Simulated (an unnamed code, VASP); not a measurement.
# One calculation of TlCl, two programs

```
Tl Cl
1.0
     3.83400    0.00000    0.00000
     0.00000    3.83400    0.00000
     0.00000    0.00000    3.83400
Tl Cl
1 1
Direct
  0.00000 0.00000 0.00000
  0.50000 0.50000 0.50000
```

Alike in both runs: task relaxation of cell and atoms; functional BLYP; dispersion D3(BJ); k mesh 7 × 7 × 7; occupations fermi-dirac, width 0.05 eV; no spin polarisation.

|  | VASP | unnamed code |
| --- | --- | --- |
| version | VASP 6.6.1 | unnamed code |
| potentials or method | VASP PAW PBE potentials, release 64 (Tl_d, Cl) | unnamed-code PAW |
| plane-wave cutoff (eV) | 500 | 420 |
| valence electrons in the cell | 20 | 20 |

VASP gave:

```
relaxed volume (Å³/atom)                                     : 34.95
relaxed cell length with the largest relative difference (Å) : 4.119
```

Question: What did the unnamed code give for the same quantities?

Answer: Relaxed volume (Å³/atom): 34.96; relaxed cell length with the largest relative difference (Å): 4.120.

VASP's potentials were made for PBE, not for BLYP.

Neither program's run includes spin-orbit coupling. Noted on VASP's run: the volume moved by over 15 %. Noted on the unnamed code's run: the volume moved by over 15 %; odd divisions of the mesh miss points on the zone boundary, where band edges often lie, so the gap on the mesh can be too wide; the plane-wave basis is chosen anew once the cell has moved, so the energies of steps on either side of that aren't comparable.

How long it took:

- unnamed code: 9.7 s of wall time on 2 threads of an Intel Xeon at 2.5 GHz (Skylake/Cascade Lake), started by `dft run input.yaml --threads 2 --pin off --max-ram 5632MiB --backend cpu --events-out ev --progress --plain --runs-dir out`.

Each run was timed once on a shared host, so it is rough. The unnamed code's time covers its whole relaxation, of 9 steps. The unnamed code was a development build.
